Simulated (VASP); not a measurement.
Write the native input for VASP 6.6.1 that does the following.

```
Task                   : single point
Functional             : BLYP
Potentials or basis    : VASP PAW PBE potentials, release 64 (Ni)
Cutoff                 : 600 eV
k mesh                 : 17 × 17 × 16
Occupations            : fermi-dirac, width 0.05 eV
Spin                   : collinear spin, ferromagnetic start
Starting moments       : [-0.645, -0.645] μB
Dipole correction      : no
Further INCAR settings : ALGO = Normal; EDIFF = 1e-06; NBANDS = 21
```

The structure of Ni lies in POSCAR:

```
Ni
1.0
   -2.8808823905      2.8796141789      1.1941725046
    2.8796141789     -2.8808823905      1.1941725046
    1.4875303071      1.4875303071     -1.1964952366
Ni
2
Direct
    0.9999769886      0.0000230114      1.0000000000
    0.7500230114      0.2499769886      0.5000000000
```

The input as run:

INCAR

```
  PREC = Accurate
  ENCUT = 600
  EDIFF = 1E-6
  ISMEAR = -1
  SIGMA = 0.05
  LREAL = False
  LASPH = True
  NELM = 200
  ALGO = Normal
  ISIF = 2
  LWAVE = False
  LCHARG = False
  ISPIN = 2
  MAGMOM = -0.645 -0.645
  LORBIT = 11
  LMAXMIX = 4
  GGA = B5
  ALDAX = 1.0
  AGGAX = 1.0
  AGGAC = 1.0
  ALDAC = 0.0
  NBANDS = 21
  GGA_COMPAT = False
  KPAR = 4
```

KPOINTS

```
Automatic mesh
0
Gamma
  17 17 16
```

Potentials or basis: VASP PAW PBE potentials, release 64 (Ni).

Command:

```console
$ cat potpaw_PBE.64/Ni/POTCAR > POTCAR
$ mpirun -np 4 vasp_std > vasp.out
```

It gave:

```
Pressure                                              : 28.0 GPa
Net moment                                            : -1.10 μB per cell
Site moments                                          : Ni -0.55 μB
Valence electrons inside the program's atomic spheres : Ni 9.48
```

Caveat: the cell stands under pressure; the PAW data sets were made with another functional, which shifts forces and pressure a little.

Wall time 12 min on 4 MPI ranks on Oxide Virtual Turin-like Processor, on a shared host, peak memory 0.87 GiB a rank.
